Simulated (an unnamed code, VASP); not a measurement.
## SrCl2: VASP beside the unnamed code

```
Sr Cl
1.0
     0.00000    3.39943    3.49772
     3.39943    0.00000    3.49772
     3.39943    3.39943    0.00000
Sr Cl
1 2
Cartesian
  0.0000 0.0000 0.0000
  1.6997 1.6997 1.7489
  5.0991 5.0991 5.2466
```

Change from the starting cell: biaxial_xy strain -2.8%.

Alike in both runs: task single point; functional PBE; k mesh 6 × 6 × 6; occupations fermi-dirac, width 0.02 eV; no spin polarisation.

```csv
,VASP,unnamed code
version,VASP 6.6.1,unnamed code
potentials or method,"VASP PAW PBE potentials, release 64 (Sr_sv, Cl)","plane waves, PAW"
plane-wave cutoff (eV),520,420
valence electrons in the cell,24,24
```

The unnamed code gave:

```
gap on the k mesh at the Fermi level (eV)                     : 5.41
pressure (GPa)                                                : 3.1
traceless stress, the component that is largest in VASP (GPa) : -1.05
```

Estimate VASP's values.

gap on the k mesh at the Fermi level (eV): 5.41; pressure (GPa): 3.2; traceless stress, the component that is largest in VASP (GPa): -1.04.

With one functional, cell and mesh, what is left measures potentials, basis and numerics.
